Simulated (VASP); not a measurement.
# PtS2 (P-3m1) in VASP: single point with LDA

Aim: the single point of PtS2 with LDA.

Everything below comes from runs of VASP 6.6.1. Logs are shortened: lines on timing, memory, paths and dates and some standing lists are left out, and cuts for length are marked.

### Step 1. The cell of the first run

It takes space group P-3m1 (No. 164, trigonal). Conventional cell: a = 3.543 Å, b = 3.543 Å, c = 5.039 Å, α = 90.00°, β = 90.00°, γ = 120.00°. Pt (site symmetry -3m) has 6 S at 2.40 Å within 3.2 Å. Within 3.3 Å of S (site symmetry 3m) lie 3 Pt at 2.40 Å and 6 S at 3.25 Å.

### Step 2. Single point, LDA, collinear spin, zero start

File INCAR:

```
ALGO = Normal
EDIFF = 1E-6
ENCUT = 500
GGA = CA
GGA_COMPAT = F
ISIF = 2
ISMEAR = 0
ISPIN = 2
LASPH = T
LCHARG = F
LMAXMIX = 4
LORBIT = 11
LREAL = F
LWAVE = F
MAGMOM = 0 0 0
NBANDS = 22
NELM = 200
PREC = Accurate
SIGMA = 0.05
```

File KPOINTS:

```
k-points
0
Gamma
  6 6 4
```

File POSCAR:

```
PtS2
1.0
    3.5431995400      0.0000000000      0.0000000000
   -1.7715997700      3.0685008100      0.0000000000
    0.0000000000      0.0000000000      5.0388000900
Pt S
1 2
Direct
    0.0000000000      0.0000000000      0.0000000000
    0.3333333333      0.6666666667      0.2500000000
    0.6666666667      0.3333333333      0.7500000000
```

Potentials or basis: VASP PAW LDA potentials, release 64 (Pt, S).

Launch:

```sh
> cat potpaw_LDA.64/Pt/POTCAR potpaw_LDA.64/S/POTCAR > POTCAR
> mpirun -np 1 vasp_std > vasp.out
```

OUTCAR:

```text
EDIFF = 1E-6
   ENCUT = 500
   GGA = CA
   ISIF = 2
   ISMEAR = 0
   ISPIN = 2
   LASPH = T
   LORBIT = 11
   LREAL = F
   NELM = 200
   PREC = Accurate

 ion  position               nearest neighbor table
   1  0.000  0.000  0.000-   2 2.40   3 2.40   3 2.40   2 2.40   3 2.40   2 2.40
   2  0.333  0.667  0.250-   1 2.40   1 2.40   1 2.40
   3  0.667  0.333  0.750-   1 2.40   1 2.40   1 2.40

  LATTYP: Found a hexagonal cell.
 ALAT       =     3.5431995400
 C/A-ratio  =     1.4221045225

  Lattice vectors:

 A1 = (   3.5431995400,   0.0000000000,   0.0000000000)
 A2 = (  -1.7715997700,   3.0685008100,   0.0000000000)
 A3 = (   0.0000000000,   0.0000000000,   5.0388000900)

Analysis of symmetry for initial positions (statically):
=====================================================================
 Subroutine PRICEL returns:
 Original cell was already a primitive cell.

 Routine SETGRP: Setting up the symmetry group for a
 hexagonal supercell.

 Subroutine GETGRP returns: Found 12 space group operations
 (whereof 12 operations were pure point group operations)
 out of a pool of 24 trial point group operations.

The static configuration has the point symmetry D_3d.

Analysis of symmetry for dynamics (positions and initial velocities):
=====================================================================
 Subroutine PRICEL returns:
 Original cell was already a primitive cell.

 Routine SETGRP: Setting up the symmetry group for a
 hexagonal supercell.

 Subroutine GETGRP returns: Found 12 space group operations
 (whereof 12 operations were pure point group operations)
 out of a pool of 24 trial point group operations.

The dynamic configuration has the point symmetry D_3d.

Analysis of structural, dynamic, and magnetic symmetry:
=====================================================================
 Subroutine PRICEL returns:
 Original cell was already a primitive cell.

 Routine SETGRP: Setting up the symmetry group for a
 hexagonal supercell.

 Subroutine GETGRP returns: Found 12 space group operations
 (whereof 12 operations were pure point group operations)
 out of a pool of 24 trial point group operations.

The overall configuration has the point symmetry D_3d.

 Subroutine INISYM returns: Found 12 space group operations
 (whereof 12 operations are pure point group operations),
 and found     1 'primitive' translations

----------------------------------------------------------------------------------------

                                     Primitive cell

  volume of cell :      54.7834

  direct lattice vectors                    reciprocal lattice vectors
     3.543199540  0.000000000  0.000000000     0.282230789  0.162946022  0.000000000
    -1.771599770  3.068500810  0.000000000     0.000000000  0.325892044  0.000000000
     0.000000000  0.000000000  5.038800090     0.000000000  0.000000000  0.198459947

  length of vectors
     3.543199540  3.543199538  5.038800090     0.325892043  0.325892044  0.198459947

  position of ions in fractional coordinates (direct lattice)
     0.000000000  0.000000000  0.000000000
     0.333333333  0.666666667  0.250000000
     0.666666667  0.333333333  0.750000000

  ion indices of the primitive-cell ions
   primitive index   ion index
                 1           1
                 2           2
                 3           3

----------------------------------------------------------------------------------------

 KPOINTS: k-points

Automatic generation of k-mesh.
 Grid dimensions read from file:
 generate k-points for:    6    6    4

 Generating k-lattice:

  Cartesian coordinates                     Fractional coordinates (reciprocal lattice)
     0.047038465  0.027157670  0.000000000     0.166666667 -0.000000000  0.000000000
     0.000000000  0.054315341  0.000000000     0.000000000  0.166666667  0.000000000
     0.000000000  0.000000000  0.049614987     0.000000000  0.000000000  0.250000000

  Length of vectors
     0.054315341  0.054315341  0.049614987

  Shift w.r.t. Gamma in fractional coordinates (k-lattice)
     0.000000000  0.000000000  0.000000000

 Subroutine IBZKPT returns following result:
 ===========================================

 Found     24 irreducible k-points:

 Following reciprocal coordinates:
            Coordinates               Weight
  0.000000  0.000000  0.000000      1.000000
  0.166667  0.000000  0.000000      6.000000
  0.333333  0.000000  0.000000      6.000000
  0.500000  0.000000  0.000000      3.000000
  0.166667  0.166667  0.000000      6.000000
  0.333333  0.166667  0.000000     12.000000
[... 16 lines left out ...]
  0.333333  0.166667  0.500000     12.000000
  0.333333  0.333333  0.500000      2.000000
   k-points           NKPTS =     24   k-points in BZ     NKDIM =     24   number of bands    NBANDS=     22
   number of dos      NEDOS =    301   number of ions     NIONS =      3
   total plane-waves  NPLWV =  31360
   dimension x,y,z NGX =    28 NGY =   28 NGZ =   40
   dimension x,y,z NGXF=    56 NGYF=   56 NGZF=   80
   ions per type =               1   2
   NGX,Y,Z   is equivalent  to a cutoff of  13.14, 13.14, 13.20 a.u.
   NGXF,Y,Z  is equivalent  to a cutoff of  26.28, 26.28, 26.39 a.u.
 SYSTEM =  unknown system
   PREC   = accura    normal or accurate (medium, high low for compatibility)
   ISTART =      0    job   : 0-new  1-cont  2-samecut
   ICHARG =      2    charge: 1-file 2-atom 10-const
   ISPIN  =      2    spin polarized calculation?
   LNONCOLLINEAR =      F non collinear calculations
   LSORBIT =      F    spin-orbit coupling
   LASPH  =      T    aspherical Exc in radial PAW
   ENCUT  =  500.0 eV  36.75 Ry    6.06 a.u.   6.46  6.46  9.19*2*pi/ulx,y,z
   NELM   =    200;   NELMIN=  2; NELMDL= -5     # of ELM steps
   EDIFF  = 0.1E-05   stopping-criterion for ELM
   LREAL  =      F    real-space projection
   EDIFFG = 0.1E-04   stopping-criterion for IOM
   NSW    =      0    number of steps for IOM
   IBRION =     -1    ionic relax: 0-MD 1-quasi-New 2-CG
   NFREE  =      0    steps in history (QN), initial steepest desc. (CG)
   ISIF   =      2    stress and relaxation
   ISYM   =      2    0-nonsym 1-usesym 2-fastsym
   POTIM  = 0.5000    time-step for ionic-motion
   TEBEG  =    0.0;   TEEND  =   0.0 temperature during run
   PSTRESS=    0.0 pullay stress
   NELECT =      22.0000    total number of electrons
   NUPDOWN=      -1.0000    fix difference up-down
   EMIN   =  10.00;   EMAX   =-10.00  energy-range for DOS
   EFERMI =   0.00;   METHOD = LEGACY
   ISMEAR =     0;   SIGMA  =   0.05  broadening in eV -4-tet -1-fermi 0-gaus
   EFERMI_NEDOS =   21; number of points for ismear=-14 and -15
   IALGO  =     38    algorithm
   IMIX   =      4    mixing-type and parameters
     AMIX     =   0.40;   BMIX     =  1.00
     AMIX_MAG =   1.60;   BMIX_MAG =  1.00
  volume/ion in A,a.u.               =      18.26       123.23
  Fermi-wavevector in a.u.,A,eV,Ry     =   1.207812  2.282434 19.848318  1.458810
  Thomas-Fermi vector in A             =   2.343439
   LORBIT       =     11    0 simple, 1 ext, 2 COOP (PROOUT), +10 PAW based schemes
   GGA     = CA    functional components
   LHFCALC =     F    Hartree Fock is set to
   AEXX    =    0.0000 exact exchange contribution
   IVDW    =     0    specifies the selected vdW correction
   LEPSILON=     F    determine dielectric tensor
   LRPA    =     F    only Hartree local field effects (RPA)
 spin polarized calculation
 Gauss-broadening in eV      SIGMA  =   0.05
  energy-cutoff  :      500.00
  volume of cell :       54.78
 maximum number of plane-waves:      1411
 NGX is ok and might be reduce to    28

 number of electron      22.0000000 magnetization       0.0000001

 number of electron      22.0000000 magnetization      -0.0000000

 Free energy of the ion-electron system (eV)
  ---------------------------------------------------
  ext. energy  EPLUGINS =         0.00000000
  ---------------------------------------------------
  free energy    TOTEN  =       -18.12845935 eV

  energy without entropy =      -18.12845935  energy(sigma->0) =      -18.12845935

 E-fermi :   6.9632     XC(G=0): -11.0045

 val. band max:        6.7463779484   @ k =   0.0000   0.0000   0.0000
 cond. band min:       7.2005731795   @ k =   0.3333   0.3333   0.0000
 fundamental gap:      0.4541952312
 Fermi energy:         6.9631774731

 spin component 1

 k-point     1 :       0.0000    0.0000    0.0000
  band No.  band energies     occupation
      1      -8.4981      1.00000
      2      -5.6268      1.00000
      3      -0.3831      1.00000
      4       0.2338      1.00000
      5       0.2338      1.00000
      6       2.8943      1.00000
[... 14 lines left out ...]
     21      19.9038      0.00000
     22      19.9099      0.00000
[... 551 lines left out ...]
 k-point    24 :       0.3333    0.3333    0.5000
  band No.  band energies     occupation
      1      -6.3251      1.00000
      2      -6.3251      1.00000
      3       0.3654      1.00000
      4       0.3654      1.00000
      5       0.6239      1.00000
      6       2.3249      1.00000
[... 14 lines left out ...]
     21      18.2916      0.00000
     22      20.4191      0.00000
 Fermi energy:         6.9631774731

 spin component 2

 k-point     1 :       0.0000    0.0000    0.0000
  band No.  band energies     occupation
      1      -8.4981      1.00000
      2      -5.6268      1.00000
      3      -0.3831      1.00000
      4       0.2338      1.00000
      5       0.2338      1.00000
      6       2.8943      1.00000
[... 14 lines left out ...]
     21      19.9075      0.00000
     22      19.9100      0.00000
[... 552 lines left out ...]
  band No.  band energies     occupation
      1      -6.3251      1.00000
      2      -6.3251      1.00000
      3       0.3654      1.00000
      4       0.3654      1.00000
      5       0.6239      1.00000
      6       2.3249      1.00000
[... 14 lines left out ...]
     21      18.2916      0.00000
     22      20.4191      0.00000

------------------------ aborting loop because EDIFF is reached ----------------------------------------

  FORCE on cell =-STRESS in cart. coord.  units (eV):
  Direction    XX          YY          ZZ          XY          YZ          ZX
  --------------------------------------------------------------------------------------
  -------------------------------------------------------------------------------------
  Total       -1.6207094     -1.6207094     -2.3783302      0.0000000     -0.0000000      0.0000000
  in kB      -47.3987341    -47.3987340    -69.5558639      0.0000000     -0.0000000      0.0000000
  external PRESSURE =     -54.7844440 kB  Pullay stress =       0.0000000 kB

 VOLUME and BASIS-vectors are now :
 -----------------------------------------------------------------------------
  energy-cutoff  :      500.00
  volume of cell :       54.78
      direct lattice vectors                 reciprocal lattice vectors
     3.543199540  0.000000000  0.000000000     0.282230789  0.162946022  0.000000000
    -1.771599770  3.068500810  0.000000000     0.000000000  0.325892044  0.000000000
     0.000000000  0.000000000  5.038800090     0.000000000  0.000000000  0.198459947

 POSITION                                       TOTAL-FORCE (eV/Angst)
 -----------------------------------------------------------------------------------
      0.00000      0.00000      0.00000        -0.000000      0.000000      0.000000
     -0.00000      2.04567      1.25970         0.000000      0.000000     -0.695621
      1.77160      1.02283      3.77910        -0.000000     -0.000000      0.695621
 -----------------------------------------------------------------------------------
    total drift:                               -0.000000     -0.000000     -0.000000

  FREE ENERGIE OF THE ION-ELECTRON SYSTEM (eV)
  ---------------------------------------------------
  free  energy   TOTEN  =       -18.1284593465 eV

  energy  without entropy=      -18.1284593465  energy(sigma->0) =      -18.12845935

 total charge

# of ion       s       p       d       tot
------------------------------------------
    1        0.690   0.755   7.989   9.433
    2        1.364   2.245   0.000   3.609
    3        1.364   2.245   0.000   3.609
--------------------------------------------------
tot          3.417   5.245   7.989  16.651

 magnetization (x)

# of ion       s       p       d       tot
------------------------------------------
    1       -0.000   0.000   0.000   0.000
    2        0.000  -0.000   0.000  -0.000
    3        0.000  -0.000   0.000  -0.000
--------------------------------------------------
tot          0.000  -0.000   0.000   0.000
```

It took 30 s on 1 thread of Intel Xeon 8481C, shared host; peak memory 0.19 GiB.

What came out:

```
Free energy                                           : -18.1285 eV
Pressure                                              : -5.5 GPa
Largest force                                         : 0.696 eV/Å
Band gap on the k mesh                                : 0.45 eV (least direct gap 1.22 eV)
Net moment                                            : 0.00 μB per cell
Valence electrons inside the program's atomic spheres : Pt 9.43; S 3.61
```

Forces on the atoms (eV/Å):
```
Pt   0.000  0.000  0.000
S    0.000  0.000 -0.696
S    0.000  0.000  0.696
```

Levels at points of the mesh, in eV from the valence-band top:
Spin up:
| k point | band 7 | band 8 | band 9 | band 10 | band 11 | band 12 | band 13 | band 14 | band 15 | band 16 |
| --- | --- | --- | --- | --- | --- | --- | --- | --- | --- | --- |
| (0.00, 0.00, 0.00) | -3.85 | -2.27 | -1.13 | -1.13 | 0.00 | 1.72 | 1.72 | 4.32 | 5.02 | 7.88 |
| (0.50, 0.00, 0.00) | -3.57 | -3.24 | -3.11 | -3.05 | -2.57 | 1.17 | 2.37 | 5.28 | 6.17 | 7.67 |
| (0.00, 0.00, 0.50) | -3.88 | -2.96 | -1.45 | -1.45 | -1.28 | 2.40 | 2.40 | 5.36 | 6.78 | 7.55 |
| (0.50, 0.00, 0.50) | -3.33 | -3.12 | -2.77 | -2.69 | -1.50 | 1.32 | 1.99 | 4.82 | 5.01 | 7.24 |
Spin down:
```
           k point  band 9  band 10  band 11  band 12  band 13  band 14
(0.00, 0.00, 0.00)   -1.13    -1.13     0.00     1.72     1.72     4.32
(0.50, 0.00, 0.00)   -3.11    -3.05    -2.57     1.17     2.37     5.28
(0.00, 0.00, 0.50)   -1.45    -1.45    -1.28     2.40     2.40     5.36
(0.50, 0.00, 0.50)   -2.77    -2.69    -1.50     1.32     1.99     4.82
```

Caveat: the cell stands under tension; spin-orbit coupling is left out, which moves the levels of the heavy elements.
